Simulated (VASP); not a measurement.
Here is a VASP 6.6.1 calculation.

Contents of INCAR:

```
ALGO     = Normal         # electronic algorithm
EDIFF    = 1E-6           # SCF threshold, eV
ENCUT    = 820            # plane-wave cutoff, eV
GGA_COMPAT= False        
ISIF     = 2              # what is computed and relaxed
ISMEAR   = 0              # smearing method
LASPH    = True           # aspherical terms in the spheres
LCHARG   = False          # write CHGCAR
LREAL    = False          # projectors in reciprocal space
LWAVE    = False          # write WAVECAR
NBANDS   = 29             # bands
NELM     = 120            # most SCF steps
PREC     = Accurate       # precision mode
SIGMA    = 0.05           # smearing width, eV
```

Contents of KPOINTS:

```
k-points
0
Gamma
  12 12 12
```

POSCAR

```
TaCuN2
1.0
    1.5627176773      0.9022354716      5.7496910388
   -1.5627176773      0.9022354716      5.7496910388
    0.0000000000     -1.8044709435      5.7496910387
Ta Cu N
1 1 2
Direct
    0.5000000000      0.5000000000      0.5000000000
    0.0000000000      0.0000000000      0.0000000000
    0.1056388804      0.1056388804      0.1056388804
    0.8943611196      0.8943611196      0.8943611196
```

Potentials or basis: VASP PAW LDA potentials, release 64 (Ta_sv_GW, Cu_sv_GW, N).

Run with:

```console
$ cat potpaw_LDA.64/Ta_sv_GW/POTCAR potpaw_LDA.64/Cu_sv_GW/POTCAR potpaw_LDA.64/N/POTCAR > POTCAR
$ mpirun -np 1 vasp_std > vasp.out
```

(1) What does it give for the largest force?

(2) What does it give for the band gap on the k mesh?

## Answers

(1) 0.010 eV/Å.

(2) 0.36 eV (least direct gap 0.79 eV).

Caveat: the cell stands under tension; spin-orbit coupling is left out, which moves the levels of the heavy elements.

Cost: the LDA single point behind this (4 atoms in its input) took 26 min on one MPI rank of Intel Xeon Platinum 8488C (Sapphire Rapids). The host was shared with other jobs, which can slow a run.
